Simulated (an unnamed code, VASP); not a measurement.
## Mg5O in VASP and in the unnamed code

```
Mg O
1.0
     5.66693    0.00000    0.00000
    -2.83346    4.90770    0.00000
     0.00000    0.00000    6.73442
Mg O
5 1
Direct
  0.00000 0.00000 0.71301
  0.00000 0.00000 0.28699
  0.50000 0.00000 0.00000
  0.00000 0.50000 0.00000
  0.50000 0.50000 0.00000
  0.00000 0.00000 0.00000
```

Alike in both runs: functional PBE; k mesh 12 × 12 × 6; occupations gaussian, width 0.1 eV; no spin polarisation.

The unnamed code relaxed the structure, and its values are those at the end. VASP's run is a single point on that final structure, the one shown.

|  | VASP | unnamed code |
| --- | --- | --- |
| version | VASP 6.6.1 | unnamed code |
| potentials or method | VASP PAW PBE potentials, release 64 (Mg, O) | scalar-relativistic, plane waves, PAW |
| plane-wave cutoff (eV) | 520 | 420 |
| valence electrons in the cell | 16 | 56 |

The unnamed code gave:

```
gap on the k mesh at the Fermi level (eV) : none
pressure (GPa)                            : 0.0
```

Task: Estimate VASP's values.

Result: gap on the k mesh at the Fermi level (eV): none; pressure (GPa): -0.1.

A gap of «none» marks a metal or a gap that the smearing closes. With one functional, cell and mesh, what is left measures potentials, basis and numerics. VASP's potentials hold 16 valence electrons a cell and the unnamed code's 56, so a difference there can come from the potentials and not from the codes.

Run times:

|  | VASP | unnamed code |
| --- | --- | --- |
| wall time | not given | 82 s |
| run on | 1 core | 1 thread |
| processor | Intel Xeon 6975P-C (Granite Rapids) | Intel Xeon Platinum 8259CL (Skylake/Cascade Lake) |
| launch command | `mpirun -np 1 vasp_std > vasp.out` | `dft run input.yaml --threads 1 --pin off --max-ram 2560MiB --backend cpu --events-out ev --progress --plain --runs-dir out` |

Each run was timed once on a shared host, so it is rough. The unnamed code's time covers its whole relaxation, of 4 steps. The unnamed code was a development build.
